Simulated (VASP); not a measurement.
# Cd (P6_3/mmc) in VASP: single point with r2SCAN

Aim: the single point of Cd with r2SCAN.

Everything below comes from runs of VASP 6.6.1. Logs are shortened: lines on timing, memory, paths and dates and some standing lists are left out, and cuts for length are marked.

## Step 1: The cell of the first run

Symmetry: P6_3/mmc, No. 194, hexagonal system. Conventional cell: a = 2.979 Å, b = 2.979 Å, c = 5.618 Å, α = 90.00°, β = 90.00°, γ = 120.00°. Cd (site symmetry -6m2) has 12 Cd at 2.98 to 3.29 Å within 3.9 Å.

## Step 2: Single point, r2SCAN

File POSCAR:

```
Cd
1.0
    2.9788700000      0.0000000000      0.0000000000
   -1.4894350000      2.5797770000      0.0000000000
    0.0000000000      0.0000000000      5.6176500000
Cd
2
Direct
    0.3333333333      0.6666666667      0.2500000000
    0.6666666667      0.3333333333      0.7500000000
```

File INCAR.step1:

```
PREC     = Accurate       # precision mode
ENCUT    = 550            # plane-wave cutoff, eV
ISMEAR   = 1              # smearing method
SIGMA    = 0.1            # smearing width, eV
LREAL    = False          # projectors in reciprocal space
LASPH    = True           # aspherical terms in the spheres
NELM     = 120            # most SCF steps
NBANDS   = 19             # bands
GGA      = PE             # functional
ALGO     = Normal         # electronic algorithm
EDIFF    = 1E-5           # SCF threshold, eV
LWAVE    = True           # write WAVECAR
LCHARG   = False          # write CHGCAR
GGA_COMPAT= False
```

File INCAR.step2:

```
PREC     = Accurate       # precision mode
ENCUT    = 550            # plane-wave cutoff, eV
EDIFF    = 1E-6           # SCF threshold, eV
ISMEAR   = 1              # smearing method
SIGMA    = 0.1            # smearing width, eV
LREAL    = False          # projectors in reciprocal space
LASPH    = True           # aspherical terms in the spheres
NELM     = 120            # most SCF steps
ALGO     = Normal         # electronic algorithm
ISIF     = 2              # what is computed and relaxed
LWAVE    = False          # write WAVECAR
LCHARG   = True           # write CHGCAR
METAGGA  = R2SCAN         # meta-GGA
LMIXTAU  = True         
LELF     = True           # ELF
LVHAR    = True         
NBANDS   = 19             # bands
ISTART   = 1            
GGA_COMPAT= False
```

File KPOINTS:

```
regular mesh
0
Gamma
  9 9 4
```

Potentials or basis: VASP PAW PBE potentials, release 64 (Cd).

Launch:

```
$ cat potpaw_PBE.64/Cd/POTCAR > POTCAR
$ cp INCAR.step1 INCAR
$ mpirun -np 1 vasp_std > vasp.out
$ cp INCAR.step2 INCAR
$ mpirun -np 1 vasp_std > vasp.out
```

OUTCAR:

```text
PREC = Accurate
   ENCUT = 550
   EDIFF = 1E-6
   ISMEAR = 1
   LREAL = False
   LASPH = True
   NELM = 120
   ISIF = 2
   METAGGA = R2SCAN
   ISTART = 1

 ion  position               nearest neighbor table
   1  0.333  0.667  0.250-   2 3.29   2 3.29   2 3.29   2 3.29   2 3.29   2 3.29
   2  0.667  0.333  0.750-   1 3.29   1 3.29   1 3.29   1 3.29   1 3.29   1 3.29

  LATTYP: Found a hexagonal cell.
 ALAT       =     2.9788700000
 C/A-ratio  =     1.8858325472

  Lattice vectors:

 A1 = (   2.9788700000,   0.0000000000,   0.0000000000)
 A2 = (  -1.4894350000,   2.5797770000,   0.0000000000)
 A3 = (   0.0000000000,   0.0000000000,   5.6176500000)

Analysis of symmetry for initial positions (statically):
=====================================================================
 Subroutine PRICEL returns:
 Original cell was already a primitive cell.

 Routine SETGRP: Setting up the symmetry group for a
 hexagonal supercell.

 Subroutine GETGRP returns: Found 24 space group operations
 (whereof 12 operations were pure point group operations)
 out of a pool of 24 trial point group operations.

The static configuration has the point symmetry D_3d.
 The point group associated with its full space group is D_6h.

Analysis of symmetry for dynamics (positions and initial velocities):
=====================================================================
 Subroutine PRICEL returns:
 Original cell was already a primitive cell.

 Routine SETGRP: Setting up the symmetry group for a
 hexagonal supercell.

 Subroutine GETGRP returns: Found 24 space group operations
 (whereof 12 operations were pure point group operations)
 out of a pool of 24 trial point group operations.

The dynamic configuration has the point symmetry D_3d.
 The point group associated with its full space group is D_6h.

 Subroutine INISYM returns: Found 24 space group operations
 (whereof 12 operations are pure point group operations),
 and found     1 'primitive' translations

----------------------------------------------------------------------------------------

                                     Primitive cell

  volume of cell :      43.1706

  direct lattice vectors                    reciprocal lattice vectors
     2.978870000  0.000000000  0.000000000     0.335697765  0.193815202  0.000000000
    -1.489435000  2.579777000  0.000000000     0.000000000  0.387630404  0.000000000
     0.000000000  0.000000000  5.617650000     0.000000000  0.000000000  0.178010378

  length of vectors
     2.978870000  2.978869918  5.617650000     0.387630393  0.387630404  0.178010378
[... 75 lines left out ...]
   ISPIN  =      1    spin polarized calculation?
   LNONCOLLINEAR =      F non collinear calculations
   LSORBIT =      F    spin-orbit coupling
   LASPH  =      T    aspherical Exc in radial PAW
   ENCUT  =  550.0 eV  40.42 Ry    6.36 a.u.   5.70  5.70 10.74*2*pi/ulx,y,z
   NELM   =    120;   NELMIN=  2; NELMDL=  0     # of ELM steps
   EDIFF  = 0.1E-05   stopping-criterion for ELM
   LREAL  =      F    real-space projection
   EDIFFG = 0.1E-04   stopping-criterion for IOM
   NSW    =      0    number of steps for IOM
   IBRION =     -1    ionic relax: 0-MD 1-quasi-New 2-CG
   NFREE  =      0    steps in history (QN), initial steepest desc. (CG)
   ISIF   =      2    stress and relaxation
   ISYM   =      2    0-nonsym 1-usesym 2-fastsym
   POTIM  = 0.5000    time-step for ionic-motion
   TEBEG  =    0.0;   TEEND  =   0.0 temperature during run
   PSTRESS=    0.0 pullay stress
   NELECT =      24.0000    total number of electrons
   NUPDOWN=      -1.0000    fix difference up-down
   EMIN   =  10.00;   EMAX   =-10.00  energy-range for DOS
   EFERMI =   0.00;   METHOD = LEGACY
   ISMEAR =     1;   SIGMA  =   0.10  broadening in eV -4-tet -1-fermi 0-gaus
   EFERMI_NEDOS =   21; number of points for ismear=-14 and -15
   IALGO  =     38    algorithm
   IMIX   =      4    mixing-type and parameters
     AMIX     =   0.40;   BMIX     =  1.00
     AMIX_MAG =   1.60;   BMIX_MAG =  1.00
  volume/ion in A,a.u.               =      21.59       145.66
  Fermi-wavevector in a.u.,A,eV,Ry     =   1.346116  2.543790 24.654137  1.812028
  Thomas-Fermi vector in A             =   2.473974
   LORBIT       =      0    0 simple, 1 ext, 2 COOP (PROOUT), +10 PAW based schemes
   METAGGA = R2SCAN    functional components
   LHFCALC =     F    Hartree Fock is set to
   AEXX    =    0.0000 exact exchange contribution
   IVDW    =     0    specifies the selected vdW correction
   LEPSILON=     F    determine dielectric tensor
   LRPA    =     F    only Hartree local field effects (RPA)
 non-spin polarized calculation
 Methfessel and Paxton  Order N= 1 SIGMA  =   0.10
  energy-cutoff  :      550.00
  volume of cell :       43.17
 maximum number of plane-waves:      1281
 NGX is ok and might be reduce to    24

 number of electron      24.0000000 magnetization

 Free energy of the ion-electron system (eV)
  ---------------------------------------------------
  ext. energy  EPLUGINS =         0.00000000
  ---------------------------------------------------
  free energy    TOTEN  =       -40.15350255 eV

  energy without entropy =      -40.15272362  energy(sigma->0) =      -40.15324291

 E-fermi :   3.2187     XC(G=0): -11.8050

 val. band max:        3.2032877356   @ k =   0.3333   0.2222   0.2500
 cond. band min:       3.2895286428   @ k =   0.4444   0.1111   0.5000
 fundamental gap:      0.0862409072
 Fermi energy:         3.2186849654

 k-point     1 :       0.0000    0.0000    0.0000
  band No.  band energies     occupation
      1      -7.4393      2.00000
      2      -7.1575      2.00000
      3      -6.7533      2.00000
      4      -6.7533      2.00000
      5      -6.7010      2.00000
      6      -6.7010      2.00000
[... 505 lines left out ...]
      6      -6.5927      2.00000
[... 11 lines left out ...]
     18      11.2031      0.00000
     19      12.5925      0.00000

 [... further k-points ...]
[... 5 lines left out ...]
  --------------------------------------------------------------------------------------
  -------------------------------------------------------------------------------------
  Total       -0.0135971     -0.0135971      0.7160655      0.0000000      0.0000000      0.0000000
  in kB       -0.5046261     -0.5046261     26.5751008      0.0000000      0.0000000      0.0000000
  external PRESSURE =       8.5219496 kB  Pullay stress =       0.0000000 kB

 VOLUME and BASIS-vectors are now :
 -----------------------------------------------------------------------------
  energy-cutoff  :      550.00
  volume of cell :       43.17
      direct lattice vectors                 reciprocal lattice vectors
     2.978870000  0.000000000  0.000000000     0.335697765  0.193815202  0.000000000
    -1.489435000  2.579777000  0.000000000     0.000000000  0.387630404  0.000000000
     0.000000000  0.000000000  5.617650000     0.000000000  0.000000000  0.178010378

 POSITION                                       TOTAL-FORCE (eV/Angst)
 -----------------------------------------------------------------------------------
     -0.00000      1.71985      1.40441         0.000000     -0.000000      0.000000
      1.48944      0.85993      4.21324        -0.000000      0.000000      0.000000
 -----------------------------------------------------------------------------------
    total drift:                               -0.000000      0.000000     -0.000000

  FREE ENERGIE OF THE ION-ELECTRON SYSTEM (eV)
  ---------------------------------------------------
  free  energy   TOTEN  =       -40.1535025508 eV

  energy  without entropy=      -40.1527236156  energy(sigma->0) =      -40.15324291
```

OUTCAR.step1:

```text
PREC = Accurate
   ENCUT = 550
   ISMEAR = 1
   LREAL = False
   LASPH = True
[... 753 lines left out ...]
     -0.00000      1.71985      1.40441         0.000000      0.000000      0.000000
      1.48944      0.85993      4.21324        -0.000000     -0.000000      0.000000
 -----------------------------------------------------------------------------------
    total drift:                               -0.000000      0.000000     -0.000000

  FREE ENERGIE OF THE ION-ELECTRON SYSTEM (eV)
  ---------------------------------------------------
  free  energy   TOTEN  =        -1.4278140828 eV

  energy  without entropy=       -1.4269518689  energy(sigma->0) =       -1.42752668
```

OSZICAR.step1:

```text
N       E                     dE             d eps       ncg     rms          rms(c)
DAV:   1     0.181638054605E+03    0.18164E+03   -0.13540E+04  1368   0.132E+03
DAV:   2     0.266683405427E+01   -0.17897E+03   -0.17333E+03  1428   0.340E+02
DAV:   3    -0.152244537527E+01   -0.41893E+01   -0.41803E+01  1567   0.597E+01
DAV:   4    -0.152979746699E+01   -0.73521E-02   -0.73515E-02  1498   0.234E+00
DAV:   5    -0.152982024976E+01   -0.22783E-04   -0.22783E-04  1525   0.126E-01    0.451E+00
DAV:   6    -0.143211248760E+01    0.97708E-01   -0.24208E-01  1513   0.593E+00    0.361E+00
DAV:   7    -0.142750788186E+01    0.46046E-02   -0.25890E-02  1515   0.152E+00    0.169E+00
DAV:   8    -0.142773335157E+01   -0.22547E-03   -0.33296E-03  1470   0.700E-01    0.891E-02
DAV:   9    -0.142777383417E+01   -0.40483E-04   -0.22095E-05  1331   0.493E-02    0.370E-02
DAV:  10    -0.142781416387E+01   -0.40330E-04   -0.35505E-05  1209   0.589E-02    0.333E-03
DAV:  11    -0.142781408282E+01    0.81051E-07   -0.26852E-07   738   0.507E-03
   1 F= -.14278141E+01 E0= -.14275267E+01  d E =-.862214E-03
```

It took 2.5 min on 1 thread of Intel Xeon (Emerald Rapids), shared host; peak memory 0.18 GiB.

What came out:

```
Free energy            : -40.1535 eV
Pressure               : 0.9 GPa
Band gap on the k mesh : zero (bands 12 and 13 overlap by 4.13 eV)
```

Caveat: the PAW data sets were made with another functional, which shifts forces and pressure a little.

The gap in the log of VASP goes by the Fermi energy; the results here count the filled bands.